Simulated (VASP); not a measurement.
Ga3Se: single point with PBE0

Ga3Se:

```
CELL_PARAMETERS angstrom
4.40342 0.00000 0.00000
0.00000 4.40342 0.00000
0.00000 0.00000 4.40342
ATOMIC_POSITIONS crystal
Se 0.00000 0.00000 0.00000
Ga 0.50000 0.50000 0.00000
Ga 0.50000 0.00000 0.50000
Ga 0.00000 0.50000 0.50000
```

```json
{"Program": "VASP 6.6.1", "Task": "single point", "Functional": "PBE0", "Potentials or basis": "VASP PAW PBE potentials, release 64 (Se, Ga_d)", "Cutoff": "520 eV", "k mesh": "4 × 4 × 4", "Occupations": "fermi-dirac, width 0.05 eV", "Spin": "no spin polarisation", "Dipole correction": "no", "Grid for exact exchange (PRECFOCK)": "Normal", "Further INCAR settings": "ALGO = Normal; EDIFF = 1e-07; NBANDS = 30", "Share of exact exchange": "0.25"}
```

```yaml
Pressure: -0.1 GPa
Band_gap_on_the_k_mesh: zero (an odd number of electrons rules out a gap without spin polarisation)
```

Levels at points of the mesh, in eV from the Fermi level:
| k point | band 19 | band 20 | band 21 | band 22 | band 23 | band 24 | band 25 | band 26 | band 27 | band 28 |
| --- | --- | --- | --- | --- | --- | --- | --- | --- | --- | --- |
| (0.00, 0.00, 0.00) | -4.72 | -4.72 | -3.38 | -3.38 | 2.31 | 2.31 | 2.31 | 5.52 | 5.52 | 5.52 |
| (0.50, 0.00, 0.00) | -3.66 | -3.66 | -2.55 | -1.65 | -0.40 | -0.40 | 1.76 | 5.04 | 5.26 | 5.26 |
| (0.50, 0.50, 0.00) | -7.71 | -2.94 | -1.09 | -1.09 | -0.91 | 2.00 | 2.33 | 2.33 | 2.48 | 6.53 |
| (0.50, 0.50, 0.50) | -6.09 | -6.06 | -6.06 | -6.06 | -4.46 | 5.11 | 5.11 | 5.11 | 10.05 | 10.06 |

It took 57 min on 4 MPI ranks on Oxide Virtual Turin-like Processor (shared host), peak memory 0.22 GiB a rank.

Caveat: the PAW data sets were made with another functional, which shifts forces and pressure a little.
